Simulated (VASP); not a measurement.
# Sn3Br (Pm-3m) in VASP: single point with PBE

Aim: the single point of Sn3Br with PBE.

Program: VASP 6.6.1. These are calculated values, not measurements. Logs are shortened: lines on timing, memory, paths and dates and some standing lists are left out, and cuts for length are marked.

## (1) The cell of the first run

It takes space group Pm-3m (No. 221, cubic). Conventional cell: a = 4.854 Å, b = 4.854 Å, c = 4.854 Å, α = 90.00°, β = 90.00°, γ = 90.00°. Within 4.5 Å of Sn (site symmetry 4/mmm) lie 8 Sn at 3.43 Å and 4 Br at 3.43 Å. Br (site symmetry m-3m) has 12 Sn at 3.43 Å within 4.5 Å.

## (2) Single point, PBE

INCAR

```
PREC = Accurate
ENCUT = 500
EDIFF = 1E-6
ISMEAR = 0
SIGMA = 0.1
LREAL = False
LASPH = True
NELM = 120
ALGO = Normal
ISIF = 2
LWAVE = False
LCHARG = False
GGA = PE
NBANDS = 32
GGA_COMPAT = False
```

KPOINTS

```
Automatic mesh
0
Gamma
  10 10 10
  0.5 0.5 0.5
```

POSCAR

```
Sn3Br
1.0
    4.8541474771      0.0000000000      0.0000000000
    0.0000000000      4.8541474771      0.0000000000
    0.0000000000      0.0000000000      4.8541474771
Sn Br
3 1
Direct
    0.0000000000      0.5000000000      0.5000000000
    0.5000000000      0.5000000000      0.0000000000
    0.5000000000      0.0000000000      0.5000000000
    0.0000000000      0.0000000000      0.0000000000
```

Potentials or basis: VASP PAW PBE potentials, release 64 (Sn_d, Br).

Command:

```bash
> cat potpaw_PBE.64/Sn_d/POTCAR potpaw_PBE.64/Br/POTCAR > POTCAR
> mpirun -np 1 vasp_std > vasp.out
```

OUTCAR:

```text
PREC = Accurate
   ENCUT = 500
   EDIFF = 1E-6
   ISMEAR = 0
   LREAL = False
   LASPH = True
   NELM = 120
   ISIF = 2
   GGA = PE

 ion  position               nearest neighbor table
   1  0.000  0.500  0.500-   2 3.43   3 3.43   2 3.43   3 3.43   2 3.43   3 3.43   2 3.43   3 3.43

   2  0.500  0.500  0.000-   1 3.43   3 3.43   1 3.43   3 3.43   3 3.43   3 3.43   1 3.43   1 3.43

   3  0.500  0.000  0.500-   1 3.43   2 3.43   2 3.43   1 3.43   2 3.43   2 3.43   1 3.43   1 3.43

   4  0.000  0.000  0.000-

  LATTYP: Found a simple cubic cell.
 ALAT       =     4.8541474771

  Lattice vectors:

 A1 = (   4.8541474771,   0.0000000000,   0.0000000000)
 A2 = (   0.0000000000,   4.8541474771,   0.0000000000)
 A3 = (   0.0000000000,   0.0000000000,   4.8541474771)

Analysis of symmetry for initial positions (statically):
=====================================================================
 Subroutine PRICEL returns:
 Original cell was already a primitive cell.

 Routine SETGRP: Setting up the symmetry group for a
 simple cubic supercell.

 Subroutine GETGRP returns: Found 48 space group operations
 (whereof 48 operations were pure point group operations)
 out of a pool of 48 trial point group operations.

The static configuration has the point symmetry O_h .

Analysis of symmetry for dynamics (positions and initial velocities):
=====================================================================
 Subroutine PRICEL returns:
 Original cell was already a primitive cell.

 Routine SETGRP: Setting up the symmetry group for a
 simple cubic supercell.

 Subroutine GETGRP returns: Found 48 space group operations
 (whereof 48 operations were pure point group operations)
 out of a pool of 48 trial point group operations.

The dynamic configuration has the point symmetry O_h .

 Subroutine INISYM returns: Found 48 space group operations
 (whereof 48 operations are pure point group operations),
 and found     1 'primitive' translations

----------------------------------------------------------------------------------------

                                     Primitive cell

  volume of cell :     114.3771
[... 81 lines left out ...]
   NGX,Y,Z   is equivalent  to a cutoff of  12.33, 12.33, 12.33 a.u.
   NGXF,Y,Z  is equivalent  to a cutoff of  24.66, 24.66, 24.66 a.u.
 SYSTEM =  unknown system
   PREC   = accura    normal or accurate (medium, high low for compatibility)
   ISTART =      0    job   : 0-new  1-cont  2-samecut
   ICHARG =      2    charge: 1-file 2-atom 10-const
   ISPIN  =      1    spin polarized calculation?
   LNONCOLLINEAR =      F non collinear calculations
   LSORBIT =      F    spin-orbit coupling
   LASPH  =      T    aspherical Exc in radial PAW
   ENCUT  =  500.0 eV  36.75 Ry    6.06 a.u.   8.85  8.85  8.85*2*pi/ulx,y,z
   NELM   =    120;   NELMIN=  2; NELMDL= -5     # of ELM steps
   EDIFF  = 0.1E-05   stopping-criterion for ELM
   LREAL  =      F    real-space projection
[... 7 lines left out ...]
   TEBEG  =    0.0;   TEEND  =   0.0 temperature during run
   PSTRESS=    0.0 pullay stress
   NELECT =      49.0000    total number of electrons
   NUPDOWN=      -1.0000    fix difference up-down
   EMIN   =  10.00;   EMAX   =-10.00  energy-range for DOS
   EFERMI =   0.00;   METHOD = LEGACY
   ISMEAR =     0;   SIGMA  =   0.10  broadening in eV -4-tet -1-fermi 0-gaus
   EFERMI_NEDOS =   21; number of points for ismear=-14 and -15
   IALGO  =     38    algorithm
   IMIX   =      4    mixing-type and parameters
     AMIX     =   0.40;   BMIX     =  1.00
     AMIX_MAG =   1.60;   BMIX_MAG =  1.00
  volume/ion in A,a.u.               =      28.59       192.96
  Fermi-wavevector in a.u.,A,eV,Ry     =   1.234129  2.332166 20.722685  1.523074
  Thomas-Fermi vector in A             =   2.368832
   LORBIT       =      0    0 simple, 1 ext, 2 COOP (PROOUT), +10 PAW based schemes
   GGA     = PE    functional components
   LHFCALC =     F    Hartree Fock is set to
   AEXX    =    0.0000 exact exchange contribution
   IVDW    =     0    specifies the selected vdW correction
   LEPSILON=     F    determine dielectric tensor
   LRPA    =     F    only Hartree local field effects (RPA)
 non-spin polarized calculation
 Gauss-broadening in eV      SIGMA  =   0.10
  energy-cutoff  :      500.00
  volume of cell :      114.38
 maximum number of plane-waves:      2926
 NGX is ok and might be reduce to    36

 number of electron      49.0000026 magnetization

 Free energy of the ion-electron system (eV)
  ---------------------------------------------------
  ext. energy  EPLUGINS =         0.00000000
  ---------------------------------------------------
  free energy    TOTEN  =       -12.74491622 eV

  energy without entropy =      -12.73165912  energy(sigma->0) =      -12.73828767

 E-fermi :   6.6506     XC(G=0):  -9.8349

 val. band max:        6.6148657037   @ k =   0.4500   0.1500   0.1500
 cond. band min:       6.6530381508   @ k =   0.3500   0.1500   0.1500
 fundamental gap:      0.0381724471
 Fermi energy:         6.6505608811

 k-point     1 :       0.0500    0.0500    0.0500
  band No.  band energies     occupation
      1     -15.2253      2.00000
      2     -15.2253      2.00000
      3     -15.2238      2.00000
      4     -15.2223      2.00000
      5     -15.2223      2.00000
      6     -15.1691      2.00000
[... 829 lines left out ...]
     31      11.4730      0.00000
     32      13.7671      0.00000

 [... further k-points ...]

------------------------ aborting loop because EDIFF is reached ----------------------------------------

  FORCE on cell =-STRESS in cart. coord.  units (eV):
  Direction    XX          YY          ZZ          XY          YZ          ZX
  --------------------------------------------------------------------------------------
  -------------------------------------------------------------------------------------
  Total       -0.0867948     -0.0867948     -0.0867948     -0.0000000      0.0000000     -0.0000000
  in kB       -1.2158091     -1.2158091     -1.2158091     -0.0000000      0.0000000     -0.0000000
  external PRESSURE =      -1.2158091 kB  Pullay stress =       0.0000000 kB

 VOLUME and BASIS-vectors are now :
 -----------------------------------------------------------------------------
  energy-cutoff  :      500.00
  volume of cell :      114.38
      direct lattice vectors                 reciprocal lattice vectors
     4.854147477  0.000000000  0.000000000     0.206009398  0.000000000  0.000000000
     0.000000000  4.854147477  0.000000000     0.000000000  0.206009398  0.000000000
     0.000000000  0.000000000  4.854147477     0.000000000  0.000000000  0.206009398

 POSITION                                       TOTAL-FORCE (eV/Angst)
 -----------------------------------------------------------------------------------
      0.00000      2.42707      2.42707         0.000000      0.000000      0.000000
      2.42707      2.42707      0.00000         0.000000      0.000000      0.000000
      2.42707      0.00000      2.42707         0.000000      0.000000      0.000000
      0.00000      0.00000      0.00000         0.000000      0.000000      0.000000
 -----------------------------------------------------------------------------------
    total drift:                                0.000000      0.000000      0.000000

  FREE ENERGIE OF THE ION-ELECTRON SYSTEM (eV)
  ---------------------------------------------------
  free  energy   TOTEN  =       -12.7449162203 eV

  energy  without entropy=      -12.7316591217  energy(sigma->0) =      -12.73828767
```

OSZICAR:

```text
N       E                     dE             d eps       ncg     rms          rms(c)
DAV:   1     0.461459032461E+03    0.46146E+03   -0.23582E+04  2304   0.211E+03
DAV:   2     0.486294762637E+02   -0.41283E+03   -0.40079E+03  2248   0.546E+02
DAV:   3    -0.992043316452E+01   -0.58550E+02   -0.56741E+02  2736   0.174E+02
DAV:   4    -0.127620911649E+02   -0.28417E+01   -0.28310E+01  2504   0.407E+01
DAV:   5    -0.128443295053E+02   -0.82238E-01   -0.82233E-01  3072   0.752E+00    0.722E+00
DAV:   6    -0.127613473665E+02    0.82982E-01   -0.10979E-01  3040   0.277E+00    0.433E+00
DAV:   7    -0.127447482021E+02    0.16599E-01   -0.96076E-02  2736   0.222E+00    0.350E-01
DAV:   8    -0.127448223068E+02   -0.74105E-04   -0.11157E-02  2648   0.103E+00    0.116E-01
DAV:   9    -0.127449075622E+02   -0.85255E-04   -0.12681E-03  2872   0.295E-01    0.496E-02
DAV:  10    -0.127449149223E+02   -0.73601E-05   -0.63623E-05  3176   0.649E-02    0.203E-02
DAV:  11    -0.127449165119E+02   -0.15896E-05   -0.83616E-06  2072   0.211E-02    0.416E-03
DAV:  12    -0.127449162203E+02    0.29166E-06   -0.87572E-07  1640   0.943E-03
   1 F= -.12744916E+02 E0= -.12738288E+02  d E =-.132571E-01
```

stdout:

```text
POSCAR found type information on POSCAR SnBr
 POSCAR found :  2 types and       4 ions
 scaLAPACK will be used
 LDA part: xc-table for (Slater+PW92), standard interpolation
 POSCAR, INCAR and KPOINTS ok, starting setup
 FFT: planning ... GRIDC
 FFT: planning ... GRID_SOFT
 FFT: planning ... GRID
 WAVECAR not read
 entering main loop
```

Wall time 73 s (1 thread of Intel Xeon 8481C, shared host); peak memory 0.26 GiB.

Results:

```
Free energy            : -12.7449 eV
Pressure               : -0.1 GPa
Band gap on the k mesh : zero (an odd number of electrons rules out a gap without spin polarisation)
```

Caveat: spin-orbit coupling is left out, which moves the levels of the heavy elements.

The gap in the log of VASP goes by the Fermi energy; the results here count the filled bands.